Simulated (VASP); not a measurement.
A run of VASP 6.6.1 is set up as follows.

File INCAR:

```
SYSTEM = Ag2O
PREC = Accurate
ENCUT = 600
EDIFF = 1E-6
ISMEAR = -1
SIGMA = 0.05
LREAL = .FALSE.
LASPH = .TRUE.
NELM = 120
ALGO = Normal
ISIF = 2
LWAVE = .FALSE.
LCHARG = .TRUE.
GGA = PS
LELF = .TRUE.
LVHAR = .TRUE.
NBANDS = 37
GGA_COMPAT = .FALSE.
```

The input KPOINTS:

```
regular mesh
0
G
  6 6 6
  0 0 0
```

Contents of POSCAR:

```
Ag2O
1.0
    4.6863346164      0.0000000000      0.0000000000
    0.0000000000      4.6863346164      0.0000000000
    0.0000000000      0.0000000000      4.6863346164
Ag O
4 2
Direct
    0.7500000000      0.2500000000      0.7500000000
    0.7500000000      0.7500000000      0.2500000000
    0.2500000000      0.7500000000      0.7500000000
    0.2500000000      0.2500000000      0.2500000000
    0.5000000000      0.5000000000      0.5000000000
    0.0000000000      0.0000000000      0.0000000000
```

Potentials or basis: VASP PAW PBE potentials, release 64 (Ag, O).

Run with:

```console
$ cat potpaw_PBE.64/Ag/POTCAR potpaw_PBE.64/O/POTCAR > POTCAR
$ mpirun -np 1 vasp_std > vasp.out
```

Question: Estimate the pressure.

Answer: 0.9 GPa.

Caveat: the PAW data sets were made with another functional, which shifts forces and pressure a little.

The PBEsol single point behind this (6 atoms in its input) needed 2.6 min (wall time) on one MPI rank of AMD EPYC 7R43 (Zen 3). The host was shared, so the time is rough.
